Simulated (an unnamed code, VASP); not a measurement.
**SnO: VASP beside the unnamed code**

```
Sn O
1.0
    -3.89138   -0.00012   -0.00229
    -0.00325    0.00185   -5.08224
    -0.00070   -7.68836    0.00296
Sn O
4 4
Direct
  0.50036 0.77186 0.99990
  0.50036 0.77186 0.49990
  0.99964 0.22814 0.75010
  0.99964 0.22814 0.25010
  0.99996 0.99772 0.99999
  0.99996 0.99773 0.49999
  0.50004 0.00227 0.75001
  0.50004 0.00228 0.25001
```

Change from the starting cell: cell x2, atoms moved at random (sigma 0.1 Å) and cell strained at random (1.5 %), then relaxed without symmetry.

Alike in both runs: functional PBE; k mesh 4 × 4 × 2; occupations gaussian, width 0.1 eV; no spin polarisation.

The unnamed code relaxed the structure, and its values are those at the end. VASP's run is a single point on that final structure, the one shown.

```csv
,VASP,unnamed code
version,VASP 6.6.1,unnamed code
potentials or method,"VASP PAW PBE potentials, release 64 (Sn_d, O_h)","scalar-relativistic, plane waves, PAW"
plane-wave cutoff (eV),1340,420
valence electrons in the cell,80,80
```

|  | VASP | unnamed code | unnamed code less VASP |
| --- | --- | --- | --- |
| gap on the k mesh at the Fermi level (eV) | 0.53 | 0.51 | -0.010 |
| least direct gap on the mesh (eV) | 1.91 | 1.93 | +0.028 |
| pressure (GPa) | 0.2 | 0.0 | -0.11 |
| rms of the force components (eV/Å) | 0.026 | 0.002 | -0.0245 |

Cost of the runs:

- unnamed code: 172 s of wall time on 1 thread of an Intel Xeon at 2.5 GHz (Skylake/Cascade Lake), started by `dft run input.yaml --threads 1 --pin off --max-ram 2560MiB --backend cpu --events-out ev --progress --plain --runs-dir out`.

Each time is that of a single run on a shared host, so it is rough. The unnamed code's time covers its whole relaxation, of 8 steps. The unnamed code was a development build.
